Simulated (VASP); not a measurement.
# TaBeB: relaxation of the atoms with LDA

TaBeB:

```xyz
3
Lattice="3.2499 0.0000 0.0000 -1.6250 2.8145 0.0000 0.0000 0.0000 3.2461" Properties=species:S:1:pos:R:3 pbc="T T T"
Ta    0.0000    1.8763    0.0000
Be    1.6250    0.9382    1.7231
B     0.0000    0.0000    1.6231
```

- Program: VASP 6.6.1
- Task: relaxation of the atoms
- Functional: LDA
- Potentials or basis: VASP PAW LDA potentials, release 64 (Ta_pv, Be, B)
- Cutoff: 520 eV
- k mesh: 6 × 6 × 6
- Occupations: fermi-dirac, width 0.15 eV
- Spin: no spin polarisation
- Dipole correction: no
- Further INCAR settings: ALGO = Normal; EDIFF = 1e-06; IBRION = 2; EDIFFG = -0.005; NSW = 80

- Energy gained by relaxing: 16.9 meV/atom
- Ionic steps: 5
- Pressure after relaxing: -7.8 GPa
- Band gap on the k mesh: zero (bands 8 and 9 overlap by 0.40 eV)

Stress tensor (GPa, compression positive):
```
-7.14  0.00  0.00
 0.00 -7.14  0.00
 0.00  0.00 -9.09
```

The path:
```csv
step,energy change (eV),largest force (eV/Å),pressure (GPa)
1,0.0000,1.0126,-7.30
2,-0.0460,0.2260,-7.71
3,-0.0461,0.2313,-7.71
4,-0.0492,0.1292,-7.76
5,-0.0506,0.0015,-7.79
```

Final structure:
```yaml
crystal:
  lattice:
    - [3.24990, 0.00000, 0.00000]
    - [-1.62495, 2.81450, 0.00000]
    - [0.00000, 0.00000, 3.24610]
  atoms:
    - { symbol: Ta, position: [0.33333, 0.66667, 0.01027] }
    - { symbol: Be, position: [0.66667, 0.33333, 0.51030] }
    - { symbol: B, position: [0.00000, 0.00000, 0.51023] }
```

Levels at points of the mesh, in eV from the Fermi level:
```tsv
k point	band 6	band 7	band 8	band 9	band 10	band 11
(0.00, 0.00, 0.00)	-2.59	-2.59	-0.25	2.75	2.75	5.07
(0.50, 0.00, 0.00)	-2.81	-2.65	-1.63	1.94	3.60	4.30
(0.00, 0.00, 0.50)	-0.80	-0.80	0.12	0.12	1.15	1.15
(0.50, 0.00, 0.50)	-4.44	-4.05	-1.88	4.06	4.29	5.65
```

Run time: 17 s on 1 thread of Intel(R) Xeon(R) Platinum 8259CL CPU @ 2.50GHz (Skylake/Cascade Lake), with other jobs on the host, peak memory 0.14 GiB.

Caveat: the k points lie up to 0.37 Å⁻¹ apart; spin-orbit coupling is left out, which moves the levels of the heavy elements.
